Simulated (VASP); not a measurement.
Wanted: the native input for a VASP 6.6.1 run.

| Item | Value |
| --- | --- |
| Task | single point |
| Functional | PBE |
| Potentials or basis | VASP PAW PBE potentials, release 64 (Mn_pv, S) |
| Cutoff | 520 eV |
| k mesh | 4 × 8 × 8 |
| Occupations | fermi-dirac, width 0.05 eV |
| Spin | no spin polarisation |
| Dipole correction | no |
| Further INCAR settings | ALGO = Normal; EDIFF = 1e-07; NBANDS = 27 |

The structure of MnS lies in POSCAR:

```
MnS
1.0
    0.0000000000      5.2090000000      5.2090000000
    2.6045000000      0.0000000000      2.6045000000
    2.6045000000      2.6045000000      0.0000000000
Mn S
2 2
Direct
    0.0000000000      0.0000000000      0.0000000000
    0.5000000000      0.0000000000      0.0000000000
    0.2500000000      0.5000000000      0.5000000000
    0.7500000000      0.5000000000      0.5000000000
```

These files were run (other wordings do the same):

INCAR

```
SYSTEM = MnS
  PREC = Accurate
  ENCUT = 520
  EDIFF = 1E-7
  ISMEAR = -1
  SIGMA = 0.05
  LREAL = .FALSE.
  LASPH = .TRUE.
  NELM = 80
  ALGO = Normal
  ISIF = 2
  LWAVE = .FALSE.
  LCHARG = .FALSE.
  GGA = PE
  NBANDS = 27
```

KPOINTS

```
regular mesh
0
G
  4 8 8
  0 0 0
```

Potentials or basis: VASP PAW PBE potentials, release 64 (Mn_pv, S).

Launch:

```sh
$ cat potpaw_PBE.64/Mn_pv/POTCAR potpaw_PBE.64/S/POTCAR > POTCAR
$ mpirun -np 1 vasp_std > vasp.out
```

Results of the run:

* Pressure: -23.4 GPa
* Band gap on the k mesh: zero (bands 19 and 20 overlap by 0.44 eV)

Caveat: the cell stands under tension; the run has no spin polarisation; semilocal functionals often make such compounds metallic where correlation or magnetic order opens a gap, which also shifts bond lengths.

It took 100 s on 1 thread of Oxide Virtual Turin-like Processor, on a shared host, peak memory 0.18 GiB.
